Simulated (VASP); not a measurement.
# K (P-1) in VASP: single point with PBE

Aim: the single point of K with PBE.

Program: VASP 6.6.1. These are calculated values, not measurements. Logs are shortened: lines on timing, memory, paths and dates and some standing lists are left out, and cuts for length are marked.

## 1. The cell of the first run

The typed cell holds 6 atoms: a = 4.699 Å, b = 6.690 Å, c = 14.121 Å, α = 89.55°, β = 85.61°, γ = 90.29°.

## 2. Single point, PBE

INCAR

```
SYSTEM = K
PREC     = Accurate       ! precision mode
ENCUT    = 500            ! plane-wave cutoff, eV
EDIFF    = 1E-6           ! SCF threshold, eV
ISMEAR   = 0              ! smearing method
SIGMA    = 0.15           ! smearing width, eV
LREAL    = .FALSE.        ! projectors in reciprocal space
LASPH    = .TRUE.         ! aspherical terms in the spheres
NELM     = 120            ! most SCF steps
ALGO     = Normal         ! electronic algorithm
ISIF     = 2              ! what is computed and relaxed
LWAVE    = .FALSE.        ! write WAVECAR
LCHARG   = .TRUE.         ! write CHGCAR
GGA      = PE             ! functional
LELF     = .TRUE.         ! ELF
LVHAR    = .TRUE.       
NBANDS   = 36             ! bands
GGA_COMPAT= .FALSE.      
LUSENCCL = .FALSE.
```

KPOINTS

```
Automatic mesh
0
G
  13 9 5
  0 0 0
```

POSCAR

```
K
1.0
    0.2276712823     -4.6471577322     -0.6543226467
    0.9958545339      1.0039531477     -6.5386572807
   13.9746328844     -0.6775343663      1.9120096058
K
6
Direct
    0.2499168730      0.2498903613      0.0832981570
    0.2499168730      0.2498903613      0.4166314904
    0.2499168730      0.2498903613      0.7499648237
    0.7500831270      0.7501096387      0.2500351763
    0.7500831270      0.7501096387      0.5833685096
    0.7500831270      0.7501096387      0.9167018430
```

Potentials or basis: VASP PAW PBE potentials, release 64 (K_sv).

Run with:

```
> cat potpaw_PBE.64/K_sv/POTCAR > POTCAR
> mpirun -np 1 vasp_std > vasp.out
```

OUTCAR:

```text
SYSTEM = K
   PREC = Accurate
   ENCUT = 500
   EDIFF = 1E-6
   ISMEAR = 0
   LREAL = .FALSE.
   LASPH = .TRUE.
   NELM = 120
   ISIF = 2
   GGA = PE

 ion  position               nearest neighbor table
   1  0.250  0.250  0.083-
   2  0.250  0.250  0.417-
   3  0.250  0.250  0.750-
   4  0.750  0.750  0.250-
   5  0.750  0.750  0.583-
   6  0.750  0.750  0.917-

  LATTYP: Found a triclinic cell.
 ALAT       =    14.5369503056
 B/A-ratio  =     0.3232119076
 C/A-ratio  =     0.4601941624
 COS(alpha) =     0.0051033497
 COS(beta)  =     0.0092023316
 COS(gamma) =     0.2488487247

  Lattice vectors:

 A1 = ( -13.7469616021,  -3.9696233659,  -2.5663322525)
 A2 = (   0.2276712823,  -4.6471577322,  -0.6543226467)
 A3 = (  -0.9958545339,  -1.0039531477,   6.5386572807)

Analysis of symmetry for initial positions (statically):
=====================================================================
 Subroutine PRICEL returns following result:

  LATTYP: Found a triclinic cell.
 ALAT       =     4.6985154386
 B/A-ratio  =     1.4686767769
 C/A-ratio  =     1.9597910927
 COS(alpha) =     0.0000683389
 COS(beta)  =     0.4674181335
 COS(gamma) =     0.7331033576

  Lattice vectors:

 A1 = (  -0.2276712823,   4.6471577322,   0.6543226467)
 A2 = (  -4.8858822447,   4.8730025210,   0.0169861113)
 A3 = (   3.4346851462,   3.4173597957,   7.8303164628)

   3 primitive cells build up your supercell.

 Routine SETGRP: Setting up the symmetry group for a
 triclinic supercell.

 Subroutine GETGRP returns: Found  2 space group operations
 (whereof  2 operations were pure point group operations)
 out of a pool of  2 trial point group operations.

The static configuration has the point symmetry S_2 .

Analysis of symmetry for dynamics (positions and initial velocities):
=====================================================================
 Subroutine PRICEL returns following result:

  LATTYP: Found a triclinic cell.
 ALAT       =     4.6985154386
 B/A-ratio  =     1.4686767769
 C/A-ratio  =     1.9597910927
 COS(alpha) =     0.0000683389
 COS(beta)  =     0.4674181335
 COS(gamma) =     0.7331033576

  Lattice vectors:

 A1 = (  -0.2276712823,   4.6471577322,   0.6543226467)
 A2 = (  -4.8858822447,   4.8730025210,   0.0169861113)
 A3 = (   3.4346851462,   3.4173597957,   7.8303164628)

   3 primitive cells build up your supercell.

 Routine SETGRP: Setting up the symmetry group for a
 triclinic supercell.

 Subroutine GETGRP returns: Found  2 space group operations
 (whereof  2 operations were pure point group operations)
 out of a pool of  2 trial point group operations.

The dynamic configuration has the point symmetry S_2 .

 Subroutine INISYM returns: Found  2 space group operations
 (whereof  2 operations are pure point group operations),
 and found     3 'primitive' translations

----------------------------------------------------------------------------------------

                                     Primitive cell

  volume of cell :     147.5114

  direct lattice vectors                    reciprocal lattice vectors
    -0.227671282  4.647157732  0.654322647     0.258279088  0.259751801 -0.226654020
    -4.885882245  4.873002521  0.016986111    -0.231525596 -0.027320811  0.113479777
     3.434685146  3.417359796  7.830316463    -0.021080264 -0.021646304  0.146402420

  length of vectors
     4.698515439  6.900600511  9.208108706     0.430756463  0.259283992  0.149487821

  position of ions in fractional coordinates (direct lattice)
     0.499758321  0.500215168  0.750109639
     0.500241679  0.499784833  0.249890361

  ion indices of the primitive-cell ions
   primitive index   ion index
                 1           1
                 2           6

----------------------------------------------------------------------------------------

 KPOINTS: Automatic mesh

Automatic generation of k-mesh.
 Grid dimensions read from file:
 generate k-points for:   13    9    5

 Generating k-lattice:

  Cartesian coordinates                     Fractional coordinates (reciprocal lattice)
    -0.000436402 -0.016214207 -0.002556014     0.076923077  0.000000000  0.000000000
     0.002342252  0.002405145 -0.016266936     0.000000000  0.111111111 -0.000000000
     0.014029689  0.000378300  0.002194843     0.000000000 -0.000000000  0.200000000

  Length of vectors
     0.016420236  0.016609758  0.014205373

  Shift w.r.t. Gamma in fractional coordinates (k-lattice)
     0.000000000  0.000000000  0.000000000

 Subroutine IBZKPT returns following result:
 ===========================================

 Found    293 irreducible k-points:

 Following reciprocal coordinates:
            Coordinates               Weight
  0.000000  0.000000  0.000000      1.000000
  0.076923  0.000000  0.000000      2.000000
  0.153846  0.000000  0.000000      2.000000
  0.230769  0.000000  0.000000      2.000000
  0.307692  0.000000  0.000000      2.000000
  0.384615  0.000000  0.000000      2.000000
[... 16 lines left out ...]
  0.153846  0.222222  0.000000      2.000000
  0.230769  0.222222  0.000000      2.000000
 [... further k-points ...]
   k-points           NKPTS =    293   k-points in BZ     NKDIM =    293   number of bands    NBANDS=     36
   number of dos      NEDOS =    301   number of ions     NIONS =      6
   total plane-waves  NPLWV = 194400
   dimension x,y,z NGX =    36 NGY =   50 NGZ =  108
   dimension x,y,z NGXF=    72 NGYF=  100 NGZF=  216
   ions per type =               6
   NGX,Y,Z   is equivalent  to a cutoff of  12.74, 12.43, 12.71 a.u.
   NGXF,Y,Z  is equivalent  to a cutoff of  25.48, 24.85, 25.43 a.u.
 SYSTEM =  K
   PREC   = accura    normal or accurate (medium, high low for compatibility)
   ISTART =      0    job   : 0-new  1-cont  2-samecut
   ICHARG =      2    charge: 1-file 2-atom 10-const
   ISPIN  =      1    spin polarized calculation?
   LNONCOLLINEAR =      F non collinear calculations
   LSORBIT =      F    spin-orbit coupling
   LASPH  =      T    aspherical Exc in radial PAW
   ENCUT  =  500.0 eV  36.75 Ry    6.06 a.u.   8.57 12.20 25.75*2*pi/ulx,y,z
   NELM   =    120;   NELMIN=  2; NELMDL= -5     # of ELM steps
   EDIFF  = 0.1E-05   stopping-criterion for ELM
   LREAL  =      F    real-space projection
   EDIFFG = 0.1E-04   stopping-criterion for IOM
   NSW    =      0    number of steps for IOM
   IBRION =     -1    ionic relax: 0-MD 1-quasi-New 2-CG
   NFREE  =      0    steps in history (QN), initial steepest desc. (CG)
   ISIF   =      2    stress and relaxation
   ISYM   =      2    0-nonsym 1-usesym 2-fastsym
   POTIM  = 0.5000    time-step for ionic-motion
   TEBEG  =    0.0;   TEEND  =   0.0 temperature during run
   PSTRESS=    0.0 pullay stress
   NELECT =      54.0000    total number of electrons
   NUPDOWN=      -1.0000    fix difference up-down
   EMIN   =  10.00;   EMAX   =-10.00  energy-range for DOS
   EFERMI =   0.00;   METHOD = LEGACY
   ISMEAR =     0;   SIGMA  =   0.15  broadening in eV -4-tet -1-fermi 0-gaus
   EFERMI_NEDOS =   21; number of points for ismear=-14 and -15
   IALGO  =     38    algorithm
   IMIX   =      4    mixing-type and parameters
     AMIX     =   0.40;   BMIX     =  1.00
     AMIX_MAG =   1.60;   BMIX_MAG =  1.00
  volume/ion in A,a.u.               =      73.76       497.73
  Fermi-wavevector in a.u.,A,eV,Ry     =   0.812002  1.534461  8.970966  0.659347
  Thomas-Fermi vector in A             =   1.921465
   LORBIT       =      0    0 simple, 1 ext, 2 COOP (PROOUT), +10 PAW based schemes
   GGA     = PE    functional components
   LHFCALC =     F    Hartree Fock is set to
   AEXX    =    0.0000 exact exchange contribution
   IVDW    =     0    specifies the selected vdW correction
   LEPSILON=     F    determine dielectric tensor
   LRPA    =     F    only Hartree local field effects (RPA)
 non-spin polarized calculation
 Gauss-broadening in eV      SIGMA  =   0.15
  energy-cutoff  :      500.00
  volume of cell :      442.53
 maximum number of plane-waves:     11282
   NGX = 17   NGY = 25   NGZ = 51

 number of electron      53.9999995 magnetization

 Free energy of the ion-electron system (eV)
  ---------------------------------------------------
  ext. energy  EPLUGINS =         0.00000000
  ---------------------------------------------------
  free energy    TOTEN  =        -6.30649296 eV

  energy without entropy =       -6.25144974  energy(sigma->0) =       -6.27897135

 E-fermi :  -0.1142     XC(G=0):  -5.6439

 val. band max:       -0.1164960063   @ k =   0.4615   0.0000   0.2000
 cond. band min:      -0.1120309273   @ k =  -0.2308   0.4444   0.0000
 fundamental gap:      0.0044650789
 Fermi energy:        -0.1142315945

 k-point     1 :       0.0000    0.0000    0.0000
  band No.  band energies     occupation
      1     -32.2562      2.00000
      2     -32.2541      2.00000
      3     -32.2541      2.00000
      4     -32.2516      2.00000
      5     -32.2516      2.00000
      6     -32.2513      2.00000
[... 28 lines left out ...]
     35       1.6695      0.00000
     36       2.2467      0.00000

 k-point     2 :       0.0769    0.0000    0.0000
  band No.  band energies     occupation
      1     -32.2561      2.00000
      2     -32.2541      2.00000
      3     -32.2538      2.00000
      4     -32.2517      2.00000
      5     -32.2514      2.00000
      6     -32.2513      2.00000
[... 28 lines left out ...]
     35       1.7010      0.00000
     36       2.1886      0.00000

 k-point     3 :       0.1538    0.0000    0.0000
  band No.  band energies     occupation
      1     -32.2557      2.00000
      2     -32.2539      2.00000
      3     -32.2534      2.00000
      4     -32.2517      2.00000
      5     -32.2513      2.00000
      6     -32.2512      2.00000
[... 28 lines left out ...]
     35       1.7785      0.00000
     36       1.9800      0.00000
[... 742 lines left out ...]
 k-point    23 :       0.1538    0.2222    0.0000
  band No.  band energies     occupation
      1     -32.2551      2.00000
      2     -32.2536      2.00000
      3     -32.2531      2.00000
      4     -32.2520      2.00000
      5     -32.2518      2.00000
      6     -32.2515      2.00000
[... 28 lines left out ...]
     35       2.3082      0.00000
     36       2.3137      0.00000

 k-point    24 :       0.2308    0.2222    0.0000
  band No.  band energies     occupation
      1     -32.2546      2.00000
      2     -32.2533      2.00000
      3     -32.2526      2.00000
      4     -32.2519      2.00000
      5     -32.2518      2.00000
      6     -32.2513      2.00000
[... 28 lines left out ...]
     35       2.2357      0.00000
     36       2.2609      0.00000

 [... further k-points ...]

------------------------ aborting loop because EDIFF is reached ----------------------------------------

  FORCE on cell =-STRESS in cart. coord.  units (eV):
  Direction    XX          YY          ZZ          XY          YZ          ZX
  --------------------------------------------------------------------------------------
  -------------------------------------------------------------------------------------
  Total       -0.0299765     -0.0200569      0.0546879      0.0570374      0.0485250      0.0645892
  in kB       -0.1085288     -0.0726151      0.1979953      0.2065016      0.1756829      0.2338427
  external PRESSURE =       0.0056171 kB  Pullay stress =       0.0000000 kB

 VOLUME and BASIS-vectors are now :
 -----------------------------------------------------------------------------
  energy-cutoff  :      500.00
  volume of cell :      442.53
      direct lattice vectors                 reciprocal lattice vectors
     0.227671282 -4.647157732 -0.654322647    -0.005673228 -0.210784686 -0.033228177
     0.995854534  1.003953148 -6.538657281     0.021080264  0.021646304 -0.146402420
    13.974632884 -0.677534366  1.912009606     0.070148444  0.001891502  0.010974214

 POSITION                                       TOTAL-FORCE (eV/Angst)
 -----------------------------------------------------------------------------------
      1.46981     -0.96696     -1.63821         0.000266     -0.000045     -0.000642
      6.12803     -1.19281     -1.00087         0.000266     -0.000045     -0.000642
     10.78624     -1.41865     -0.36353         0.000266     -0.000045     -0.000642
      4.41192     -2.90209     -4.91744        -0.000266      0.000045      0.000642
      9.07013     -3.12793     -4.28010        -0.000266      0.000045      0.000642
     13.72834     -3.35378     -3.64276        -0.000266      0.000045      0.000642
 -----------------------------------------------------------------------------------
    total drift:                                0.000000     -0.000000      0.000000

  FREE ENERGIE OF THE ION-ELECTRON SYSTEM (eV)
  ---------------------------------------------------
  free  energy   TOTEN  =        -6.3064929603 eV

  energy  without entropy=       -6.2514497443  energy(sigma->0) =       -6.27897135
```

Run time: 8 min. Hardware: 1 × NVIDIA H100 80GB with 1 thread of Intel Xeon Platinum 8481C at 2.70GHz (Sapphire Rapids), shared host; peak memory 3.5 GiB.

What came out:

```
Free energy            : -6.3065 eV
Pressure               : 0.0 GPa
Band gap on the k mesh : zero (bands 27 and 28 overlap by 1.40 eV)
```

Levels at points of the mesh, in eV from the Fermi level:
```
           k point  band 25  band 26  band 27  band 28  band 29  band 30
(0.00, 0.00, 0.00)    -2.16    -1.32    -1.32     0.83     0.83     0.88
```
